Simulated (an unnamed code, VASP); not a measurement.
**Two plane-wave programs on MgF2**

```
Mg F
1.0
     4.86972    0.00000    0.00000
     0.00000    4.86972    0.00000
     0.00000    0.00000    4.86972
Mg F
4 8
Direct
  0.00000 0.50000 0.50000
  0.50000 0.50000 0.00000
  0.50000 0.00000 0.50000
  0.00000 0.00000 0.00000
  0.34090 0.15910 0.84090
  0.15910 0.84090 0.34090
  0.84090 0.34090 0.15910
  0.65910 0.65910 0.65910
  0.34090 0.34090 0.34090
  0.15910 0.65910 0.84090
  0.84090 0.15910 0.65910
  0.65910 0.84090 0.15910
```

Alike in both runs: functional LDA; k mesh 4 × 4 × 4; occupations gaussian, width 0.1 eV; no spin polarisation.

The unnamed code relaxed the structure, and its values are those at the end. VASP's run is a single point on that final structure, the one shown.

|  | VASP | unnamed code |
| --- | --- | --- |
| version | VASP 6.6.1 | unnamed code |
| potentials or method | VASP PAW LDA potentials, release 64 (Mg_sv, F), cutoff 750 eV | scalar-relativistic, plane waves, PAW |
| valence electrons in the cell | 96 | 96 |

|  | VASP | unnamed code | unnamed code less VASP |
| --- | --- | --- | --- |
| gap on the k mesh at the Fermi level (eV) | 7.08 | 7.09 | +0.012 |
| least direct gap on the mesh (eV) | 7.08 | 7.09 | +0.012 |
| pressure (GPa) | -0.3 | 0.0 | +0.27 |

The unnamed code warns that its potentials were made for another functional, while VASP's fit it. LDA's correlation is that of Perdew and Zunger in VASP and of Perdew and Wang (1992) in the unnamed code.

Run times:

|  | unnamed code | VASP |
| --- | --- | --- |
| wall time | 3.2 s | not given |
| run on | 8 threads | 1 core |
| processor | Intel Xeon 6975P-C (Granite Rapids) | Intel Xeon Platinum 8259CL (Skylake/Cascade Lake) |
| launch command | `dft run input.yaml --threads 8 --pin off --max-ram 22528MiB --backend cpu --events-out ev --progress --plain --runs-dir out` | `mpirun -np 1 vasp_std > vasp.out` |

Each run was timed once on a host shared with other jobs, which can slow it. The unnamed code's time covers its whole relaxation, of 7 steps. The unnamed code was a development build. These times show the scale of the cost.
